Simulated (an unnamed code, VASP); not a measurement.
## Ni in VASP and in the unnamed code

```xyz
1
Lattice="0.0000 1.7598 1.7598 1.7598 0.0000 1.7598 1.7598 1.7598 0.0000" Properties=species:S:1:pos:R:3 pbc="T T T"
Ni    0.0000    0.0000    0.0000
```

Alike in both runs: functional PBE; k mesh 8 × 8 × 8; occupations gaussian, width 0.1 eV; collinear spin.

The unnamed code relaxed the structure, and its values are those at the end. VASP's run is a single point on that final structure, the one shown.

|  | VASP | unnamed code |
| --- | --- | --- |
| version | VASP 6.6.1 | unnamed code |
| potentials or method | VASP PAW PBE potentials, release 64 (Ni), cutoff 600 eV | scalar-relativistic, plane waves, PAW |
| valence electrons in the cell | 10 | 18 |

|  | VASP | unnamed code | unnamed code less VASP |
| --- | --- | --- | --- |
| gap on the k mesh at the Fermi level (eV) | none | none | - |
| pressure (GPa) | -0.1 | 0.1 | +0.22 |
| net moment per atom (μB) | 0.70 | 0.70 | +0.002 |
| size of the moment on the site where the two differ most (μB) | 0.71 | 0.74 | +0.028 |

Site moments also hang on the region over which each program counts them. A gap of «none» marks a metal or a gap that the smearing closes. VASP's potentials hold 10 valence electrons a cell and the unnamed code's 18, so a difference there can come from the potentials and not from the codes.

The k mesh is coarse, so the values compare programs but aren't converged.

Time and hardware:

|  | VASP | unnamed code |
| --- | --- | --- |
| wall time | not given | 4.2 s |
| run on | 1 core | 2 threads |
| processor | Intel Xeon 8259CL | Arm Neoverse V1 |
| launch command | `mpirun -np 1 vasp_std > vasp.out` | `dft run input.yaml --threads 2 --pin off --max-ram 5120MiB --backend cpu --events-out ev --progress --plain --runs-dir out` |

Each time is that of a single run on a shared host, so it is rough. The unnamed code's time covers its whole relaxation, of 6 steps. The unnamed code was a development build. These times show the scale of the cost.
